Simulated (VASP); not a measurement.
# Co (P6_3/mmc) in VASP: further runs, part 2 of 2

VASP 6.6.1. Earlier steps stand in the parts before.

## 3. Single point, LDA, collinear spin, ferromagnetic start (7.51 Å³/atom)

This run uses another cell than the first one, of 7.51 Å³/atom.

INCAR reads:

```
SYSTEM = Co
  PREC = Accurate
  ENCUT = 520
  EDIFF = 1E-7
  ISMEAR = 0
  SIGMA = 0.15
  LREAL = .False.
  LASPH = .True.
  NELM = 150
  ALGO = Normal
  ISIF = 2
  LWAVE = .False.
  LCHARG = .True.
  ISPIN = 2
  MAGMOM = 0.55 0.55
  LORBIT = 11
  NUPDOWN = 1.1
  LMAXMIX = 4
  LELF = .True.
  LVHAR = .True.
  NBANDS = 20
```

KPOINTS reads:

```
regular mesh
0
Gamma
  24 24 12
  0 0 0
```

POSCAR reads:

```
Co
1.0
    2.2066455177      0.0000000000      0.0000000000
   -1.1033227588      1.9110110755      0.0000000000
    0.0000000000      0.0000000000      3.5594665484
Co
2
Direct
    0.6666666667      0.3333333333      0.2500000000
    0.3333333333      0.6666666667      0.7500000000
```

Potentials or basis: VASP PAW LDA potentials, release 64 (Co).

Started as:

```sh
cat potpaw_LDA.64/Co/POTCAR > POTCAR
mpirun -np 1 vasp_std > vasp.out
```

OUTCAR:

```text
SYSTEM = Co
   PREC = Accurate
   ENCUT = 520
   EDIFF = 1E-7
   ISMEAR = 0
   LREAL = .False.
   LASPH = .True.
   NELM = 150
   ISIF = 2
   ISPIN = 2
   LORBIT = 11
   NUPDOWN = 1.1

 ion  position               nearest neighbor table
   1  0.667  0.333  0.250-   2 2.19   2 2.19   2 2.19   2 2.19   2 2.19   2 2.19   2 3.11   2 3.11
                             2 3.11   2 3.11   2 3.11   2 3.11
   2  0.333  0.667  0.750-   1 2.19   1 2.19   1 2.19   1 2.19   1 2.19   1 2.19   1 3.11   1 3.11
                             1 3.11   1 3.11   1 3.11   1 3.11

  LATTYP: Found a hexagonal cell.
 ALAT       =     2.2066455177
 C/A-ratio  =     1.6130667658

  Lattice vectors:

 A1 = (   2.2066455177,   0.0000000000,   0.0000000000)
 A2 = (  -1.1033227588,   1.9110110755,   0.0000000000)
 A3 = (   0.0000000000,   0.0000000000,   3.5594665484)

Analysis of symmetry for initial positions (statically):
=====================================================================
 Subroutine PRICEL returns:
 Original cell was already a primitive cell.

 Routine SETGRP: Setting up the symmetry group for a
 hexagonal supercell.

 Subroutine GETGRP returns: Found 24 space group operations
 (whereof 12 operations were pure point group operations)
 out of a pool of 24 trial point group operations.

The static configuration has the point symmetry D_3d.
 The point group associated with its full space group is D_6h.

Analysis of symmetry for dynamics (positions and initial velocities):
=====================================================================
 Subroutine PRICEL returns:
 Original cell was already a primitive cell.

 Routine SETGRP: Setting up the symmetry group for a
 hexagonal supercell.

 Subroutine GETGRP returns: Found 24 space group operations
 (whereof 12 operations were pure point group operations)
 out of a pool of 24 trial point group operations.

The dynamic configuration has the point symmetry D_3d.
 The point group associated with its full space group is D_6h.

Analysis of structural, dynamic, and magnetic symmetry:
=====================================================================
 Subroutine PRICEL returns:
 Original cell was already a primitive cell.

 Routine SETGRP: Setting up the symmetry group for a
 hexagonal supercell.

 Subroutine GETGRP returns: Found 24 space group operations
 (whereof 12 operations were pure point group operations)
 out of a pool of 24 trial point group operations.

The overall configuration has the point symmetry D_3d.
 The point group associated with its full space group is D_6h.

 Subroutine INISYM returns: Found 24 space group operations
 (whereof 12 operations are pure point group operations),
 and found     1 'primitive' translations

----------------------------------------------------------------------------------------

                                     Primitive cell

  volume of cell :      15.0100

  direct lattice vectors                    reciprocal lattice vectors
     2.206645518  0.000000000  0.000000000     0.453176549  0.261641602  0.000000000
    -1.103322759  1.911011076  0.000000000     0.000000000  0.523283205  0.000000000
     0.000000000  0.000000000  3.559466548     0.000000000  0.000000000  0.280940974

  length of vectors
     2.206645518  2.206645518  3.559466548     0.523283205  0.523283205  0.280940974

  position of ions in fractional coordinates (direct lattice)
[... 74 lines left out ...]
   LNONCOLLINEAR =      F non collinear calculations
   LSORBIT =      F    spin-orbit coupling
   LASPH  =      T    aspherical Exc in radial PAW
   ENCUT  =  520.0 eV  38.22 Ry    6.18 a.u.   4.10  4.10  6.62*2*pi/ulx,y,z
   NELM   =    150;   NELMIN=  2; NELMDL= -5     # of ELM steps
   EDIFF  = 0.1E-06   stopping-criterion for ELM
   LREAL  =      F    real-space projection
   EDIFFG = 0.1E-05   stopping-criterion for IOM
   NSW    =      0    number of steps for IOM
   IBRION =     -1    ionic relax: 0-MD 1-quasi-New 2-CG
   NFREE  =      0    steps in history (QN), initial steepest desc. (CG)
   ISIF   =      2    stress and relaxation
   ISYM   =      2    0-nonsym 1-usesym 2-fastsym
   POTIM  = 0.5000    time-step for ionic-motion
   TEBEG  =    0.0;   TEEND  =   0.0 temperature during run
   PSTRESS=    0.0 pullay stress
   NELECT =      18.0000    total number of electrons
   NUPDOWN=       1.1000    fix difference up-down
   EMIN   =  10.00;   EMAX   =-10.00  energy-range for DOS
   EFERMI =   0.00;   METHOD = LEGACY
   ISMEAR =     0;   SIGMA  =   0.15  broadening in eV -4-tet -1-fermi 0-gaus
   EFERMI_NEDOS =   21; number of points for ismear=-14 and -15
   IALGO  =     38    algorithm
   IMIX   =      4    mixing-type and parameters
     AMIX     =   0.40;   BMIX     =  1.00
     AMIX_MAG =   1.60;   BMIX_MAG =  1.00
  volume/ion in A,a.u.               =       7.51        50.65
  Fermi-wavevector in a.u.,A,eV,Ry     =   1.739290  3.286782 41.159408  3.025131
  Thomas-Fermi vector in A             =   2.812159
   LORBIT       =     11    0 simple, 1 ext, 2 COOP (PROOUT), +10 PAW based schemes
   GGA     = CA    functional components
   LHFCALC =     F    Hartree Fock is set to
   AEXX    =    0.0000 exact exchange contribution
   IVDW    =     0    specifies the selected vdW correction
   LEPSILON=     F    determine dielectric tensor
   LRPA    =     F    only Hartree local field effects (RPA)
 spin polarized calculation
 Gauss-broadening in eV      SIGMA  =   0.15
  energy-cutoff  :      520.00
  volume of cell :       15.01
 maximum number of plane-waves:       424
   NGX =  9   NGY =  9   NGZ = 13

 number of electron      18.0000003 magnetization       1.1000000

 Free energy of the ion-electron system (eV)
  ---------------------------------------------------
  ext. energy  EPLUGINS =         0.00000000
  ---------------------------------------------------
  free energy    TOTEN  =       -14.68221452 eV

  energy without entropy =      -14.64165377  energy(sigma->0) =      -14.66193414

 E-fermi :  16.6232     XC(G=0): -16.0484

 val. band max:       16.7026703596   @ k =   0.0833   0.0833   0.0000
 cond. band min:      16.6250070199   @ k =   0.0000   0.0000   0.5000
 fundamental gap:     -0.0776633397
 Fermi energy:        16.7027325478

 spin component 1

 k-point     1 :       0.0000    0.0000    0.0000
  band No.  band energies     occupation
      1       5.2256      1.00000
      2       9.2126      1.00000
      3      13.3290      1.00000
      4      13.3531      1.00000
      5      13.3531      1.00000
      6      13.9565      1.00000
[... 541 lines left out ...]
     19      46.7409      0.00000
     20      47.9644      0.00000

 [... further k-points ...]

 spin component 2

 k-point     1 :       0.0000    0.0000    0.0000
  band No.  band energies     occupation
      1       5.3235      1.00000
      2       9.5450      1.00000
      3      13.8431      1.00000
      4      13.8482      1.00000
      5      13.8482      1.00000
      6      14.4713      1.00000
[... 541 lines left out ...]
     19      47.0044      0.00000
     20      48.1286      0.00000

 [... further k-points ...]

------------------------ aborting loop because EDIFF is reached ----------------------------------------

  FORCE on cell =-STRESS in cart. coord.  units (eV):
  Direction    XX          YY          ZZ          XY          YZ          ZX
  --------------------------------------------------------------------------------------
  -------------------------------------------------------------------------------------
  Total       12.9775587     12.9775587     13.0880304      0.0000000      0.0000000      0.0000000
  in kB     1385.2332001   1385.2332002   1397.0250198      0.0000000      0.0000000      0.0000000
  external PRESSURE =    1389.1638067 kB  Pullay stress =       0.0000000 kB

 VOLUME and BASIS-vectors are now :
 -----------------------------------------------------------------------------
  energy-cutoff  :      520.00
  volume of cell :       15.01
      direct lattice vectors                 reciprocal lattice vectors
     2.206645518  0.000000000  0.000000000     0.453176549  0.261641602  0.000000000
    -1.103322759  1.911011076  0.000000000     0.000000000  0.523283205  0.000000000
     0.000000000  0.000000000  3.559466548     0.000000000  0.000000000  0.280940974

 POSITION                                       TOTAL-FORCE (eV/Angst)
 -----------------------------------------------------------------------------------
      1.10332      0.63700      0.88987        -0.000000      0.000000      0.000000
     -0.00000      1.27401      2.66960         0.000000     -0.000000      0.000000
 -----------------------------------------------------------------------------------
    total drift:                                0.000000     -0.000000     -0.000000

  FREE ENERGIE OF THE ION-ELECTRON SYSTEM (eV)
  ---------------------------------------------------
  free  energy   TOTEN  =       -14.6822145151 eV

  energy  without entropy=      -14.6416537681  energy(sigma->0) =      -14.66193414

 total charge

# of ion       s       p       d       tot
------------------------------------------
    1        0.684   0.937   7.670   9.291
    2        0.684   0.937   7.670   9.291
--------------------------------------------------
tot          1.367   1.875  15.340  18.582

 magnetization (x)

# of ion       s       p       d       tot
------------------------------------------
    1       -0.005  -0.014   0.551   0.532
    2       -0.005  -0.014   0.551   0.532
--------------------------------------------------
tot         -0.009  -0.029   1.102   1.064
```

OSZICAR:

```text
N       E                     dE             d eps       ncg     rms          rms(c)
DAV:   1     0.818680456011E+02    0.81868E+02   -0.74854E+03 38080   0.131E+03
DAV:   2    -0.119500047545E+02   -0.93818E+02   -0.84089E+02 34644   0.229E+02
DAV:   3    -0.166895495968E+02   -0.47395E+01   -0.45690E+01 38424   0.595E+01
DAV:   4    -0.167580916018E+02   -0.68542E-01   -0.68484E-01 41444   0.640E+00
DAV:   5    -0.167601974091E+02   -0.21058E-02   -0.21057E-02 40812   0.111E+00    0.246E+01
DAV:   6    -0.148984430029E+02    0.18618E+01   -0.29141E+00 42312   0.422E+01    0.667E+00
DAV:   7    -0.147404111369E+02    0.15803E+00   -0.27260E-01 45828   0.969E+00    0.456E+00
DAV:   8    -0.146830698431E+02    0.57341E-01   -0.10950E-02 59404   0.161E+00    0.535E-01
DAV:   9    -0.146822885665E+02    0.78128E-03   -0.58677E-04 39092   0.248E-01    0.213E-01
DAV:  10    -0.146822129988E+02    0.75568E-04   -0.86371E-05 47896   0.965E-02    0.976E-02
DAV:  11    -0.146822192422E+02   -0.62434E-05   -0.38070E-06 42040   0.205E-02    0.390E-02
DAV:  12    -0.146822146159E+02    0.46263E-05   -0.47207E-07 50928   0.731E-03    0.318E-03
DAV:  13    -0.146822145098E+02    0.10610E-06   -0.21579E-08 25068   0.181E-03    0.220E-03
DAV:  14    -0.146822145151E+02   -0.53458E-08   -0.73450E-09 21272   0.929E-04
   1 F= -.14682215E+02 E0= -.14661934E+02  d E =-.405607E-01  mag=     1.1000
```

stdout:

```text
POSCAR found type information on POSCAR Co
 POSCAR found :  1 types and       2 ions
 scaLAPACK will be used
 LDA part: xc-table for (Slater(with rela. corr.)+CA(PZ))
 , standard interpolation
 POSCAR, INCAR and KPOINTS ok, starting setup
 FFT: planning ... GRIDC
 FFT: planning ... GRID_SOFT
 FFT: planning ... GRID
 WAVECAR not read
 entering main loop
```

It took 2.3 min on 1 thread of Intel Xeon Platinum 8488C (Sapphire Rapids), shared host; peak memory 0.27 GiB.

Results:

```
Free energy  : -14.6822 eV
Pressure     : 138.9 GPa
Net moment   : 1.10 μB per cell
Site moments : Co +0.53 μB
```

Stress tensor (GPa, compression positive):
```
138.52   0.00   0.00
  0.00 138.52   0.00
  0.00   0.00 139.70
```

Caveat: the cell stands under pressure; the total moment is fixed, so each spin has its own Fermi level and the state may be an excited one.

## 4. Single point, LDA, collinear spin, ferromagnetic start (12.51 Å³/atom)

This run uses another cell than the first one, of 12.51 Å³/atom.

INCAR reads:

```
  PREC = Accurate
  ENCUT = 520
  EDIFF = 1E-6
  ISMEAR = 0
  SIGMA = 0.15
  LREAL = F
  LASPH = T
  NELM = 150
  ALGO = Normal
  ISIF = 2
  LWAVE = F
  LCHARG = F
  ISPIN = 2
  MAGMOM = 0.275 0.275
  LORBIT = 11
  NUPDOWN = 0.55
  LMAXMIX = 4
  NBANDS = 20
```

KPOINTS reads:

```
regular mesh
0
Gamma
  24 24 12
```

POSCAR reads:

```
Co
1.0
    2.6163140353      0.0000000000      0.0000000000
   -1.3081570176      2.2657944189      0.0000000000
    0.0000000000      0.0000000000      4.2202892192
Co
2
Direct
    0.6666666667      0.3333333333      0.2500000000
    0.3333333333      0.6666666667      0.7500000000
```

Started as:

```sh
cat potpaw_LDA.64/Co/POTCAR > POTCAR
mpirun -np 1 vasp_std > vasp.out
```

Wall time 7.8 min (1 thread of AMD EPYC 7R13, shared host); peak memory 0.34 GiB.

Results (log left out):

```yaml
Free_energy: -15.0960 eV
Pressure: -43.4 GPa
Net_moment: 0.55 μB per cell
Site_moments: Co +0.28 μB
Valence_electrons_inside_the_program's_atomic_spheres: Co 8.05
```

Stress tensor (GPa, compression positive):
```
-43.03   0.00   0.00
  0.00 -43.03   0.00
  0.00   0.00 -44.25
```

Caveat: the cell stands under tension; the total moment is fixed, so each spin has its own Fermi level and the state may be an excited one.

## 5. Overview

```tsv
spin	fixed moment (μB)	cell	pressure (GPa)	moment (μB)
off	-	a = 2.429, b = 2.429, c = 3.918 Å, angles 90.0, 90.0, 120.0°, 2 atoms	-11.4	-
collinear, ferromagnetic start	1.1	a = 2.207, b = 2.207, c = 3.559 Å, angles 90.0, 90.0, 120.0°, 2 atoms	138.9	1.10
collinear, ferromagnetic start	0.55	a = 2.616, b = 2.616, c = 4.220 Å, angles 90.0, 90.0, 120.0°, 2 atoms	-43.4	0.55
```

Alike in all rows: task single point; level LDA; potentials or basis VASP PAW LDA potentials, release 64 (Co); k mesh 24 × 24 × 12; cutoff (eV) 520; smearing gaussian 0.15 eV.

Caveats: the cell stands under tension (at least some runs); the total moment is fixed, so each spin has its own Fermi level and the state may be an excited one (at least some runs); the cell stands under pressure (at least some runs).

Absolute energies hang on the potentials; compare differences alone.
